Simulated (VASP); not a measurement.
## MgO: single point with HSE06

The system is MgO.

```xyz
2
Lattice="0.0000 2.1232 2.0898 2.1232 0.0000 2.0898 2.1232 2.1232 0.0000" Properties=species:S:1:pos:R:3 pbc="T T T"
Mg    0.0000    0.0000    0.0000
O     2.1232    2.1232    2.0898
```

This cell differs from its parent crystal: epitaxial xy strain +1.0%.

```
Program             : VASP 6.6.1
Task                : single point
Functional          : HSE06
Potentials or basis : VASP PAW PBE potentials, release 64 (Mg, O)
Cutoff              : 520 eV
k mesh              : 8 × 8 × 8
Occupations         : gaussian, width 0.01 eV
Spin                : no spin polarisation
```

```json
{"Pressure": "-2.8 GPa", "Band gap on the k mesh": "6.33 eV"}
```

Stress tensor (GPa, compression positive):
```
-3.89  0.00  0.00
 0.00 -3.89  0.00
 0.00  0.00 -0.75
```

Levels at points of the mesh, in eV from the valence-band top:
| k point | band 1 | band 2 | band 3 | band 4 | band 5 | band 6 | band 7 | band 8 | band 9 |
| --- | --- | --- | --- | --- | --- | --- | --- | --- | --- |
| (0.00, 0.00, 0.00) | -18.80 | -0.05 | 0.00 | 0.00 | 6.33 | 17.63 | 17.63 | 17.79 | 21.59 |
| (0.50, 0.00, 0.00) | -17.47 | -4.91 | -0.73 | -0.70 | 9.59 | 14.74 | 18.03 | 18.40 | 22.88 |
| (0.50, 0.50, 0.00) | -17.17 | -4.33 | -1.52 | -1.52 | 10.71 | 11.72 | 15.38 | 21.09 | 21.09 |
| (0.50, 0.00, 0.50) | -17.22 | -4.38 | -1.51 | -1.39 | 10.88 | 11.74 | 15.17 | 21.11 | 21.44 |

Run time: 52 min on 1 thread of AMD EPYC 7R13 Processor (Zen 3), with other jobs on the host, peak memory 0.24 GiB.

Caveat: the cell differs from its parent crystal (epitaxial xy strain +1.0%); the PAW data sets were made with another functional, which shifts forces and pressure a little.
